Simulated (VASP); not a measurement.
Here is a VASP 6.6.1 calculation.

File INCAR:

```
ALGO     = Normal         # electronic algorithm
EDIFF    = 1E-6           # SCF threshold, eV
ENCUT    = 520            # plane-wave cutoff, eV
GGA      = PE             # functional
ISIF     = 2              # what is computed and relaxed
ISMEAR   = -1             # smearing method
LASPH    = True           # aspherical terms in the spheres
LCHARG   = False          # write CHGCAR
LREAL    = False          # projectors in reciprocal space
LWAVE    = False          # write WAVECAR
NBANDS   = 18             # bands
NELM     = 100            # most SCF steps
PREC     = Accurate       # precision mode
SIGMA    = 0.06122561905347299 # smearing width, eV
```

Contents of KPOINTS:

```
k-points
0
Gamma
  13 13 13
```

File POSCAR:

```
CuO2
1.0
    0.0000000000      2.4642149867      2.4642149867
    2.4642149867      0.0000000000      2.4642149867
    2.4642149867      2.4642149867      0.0000000000
Cu O
1 2
Direct
    0.0000000000      0.0000000000      0.0000000000
    0.2500000000      0.2500000000      0.2500000000
    0.7500000000      0.7500000000      0.7500000000
```

Potentials or basis: VASP PAW PBE potentials, release 64 (Cu, O).

Run with:

```sh
$ cat potpaw_PBE.64/Cu/POTCAR potpaw_PBE.64/O/POTCAR > POTCAR
$ mpirun -np 1 vasp_std > vasp.out
```

(1) Estimate the band gap on the k mesh.

(2) What does it give for the pressure?

## Answers

(1) zero (an odd number of electrons rules out a gap without spin polarisation).

(2) -8.3 GPa.

Caveat: the cell stands under tension; an odd number of electrons without spin polarisation forces a metal; a magnetic or distorted state may lie lower; semilocal functionals often make such compounds metallic where correlation or magnetic order opens a gap, which also shifts bond lengths.

Time and hardware: the PBE single point behind this (3 atoms in its input) needed 33 s of wall time on one MPI rank of Intel Xeon 6975P-C (Granite Rapids). The host was shared with other jobs, which can slow a run.
